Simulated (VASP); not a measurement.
Here is a VASP 6.6.1 calculation.

Contents of INCAR:

```
PREC = Accurate
ENCUT = 700
EDIFF = 1E-6
ISMEAR = 0
SIGMA = 0.1
LREAL = F
LASPH = T
NELM = 120
ALGO = Normal
ISIF = 2
LWAVE = F
LCHARG = T
LELF = T
LVHAR = T
NBANDS = 20
GGA_COMPAT = F
```

The input KPOINTS:

```
regular mesh
0
Gamma
  6 6 6
```

File POSCAR:

```
CoCN
1.0
    1.4019882300      0.8094382820      3.6070378002
   -1.4019882300      0.8094382820      3.6070378002
    0.0000000000     -1.6188765640      3.6070378002
Co C N
1 1 1
Direct
    0.9974950000      0.9974950000      0.9974950000
    0.5551223300      0.5551223300      0.5551223300
    0.4381660000      0.4381660000      0.4381660000
```

Potentials or basis: VASP PAW LDA potentials, release 64 (Co_sv, C, N).

Run with:

```bash
$ cat potpaw_LDA.64/Co_sv/POTCAR potpaw_LDA.64/C/POTCAR potpaw_LDA.64/N/POTCAR > POTCAR
$ mpirun -np 1 vasp_std > vasp.out
```

**Question.** Predict the pressure.

**Answer.** -17.3 GPa.

**Question.** Estimate the band gap on the k mesh.

**Answer.** Zero (bands 13 and 14 overlap by 2.17 eV).

Stress tensor (GPa, compression positive):
```
-16.94   0.00   0.00
  0.00 -16.94   0.00
  0.00   0.00 -17.89
```

Caveat: the k points lie up to 0.44 Å⁻¹ apart, too coarse for converged energies and pressures of a metal; the run has no spin polarisation. With open d or f shells a metallic result of LDA can be an artefact of self-interaction; +U or a hybrid may open a gap.

The LDA single point behind this (3 atoms in its input) needed 1.9 min (wall time) on one MPI rank of AMD EPYC 7R43 (Zen 3). The host was shared, so the time is rough.
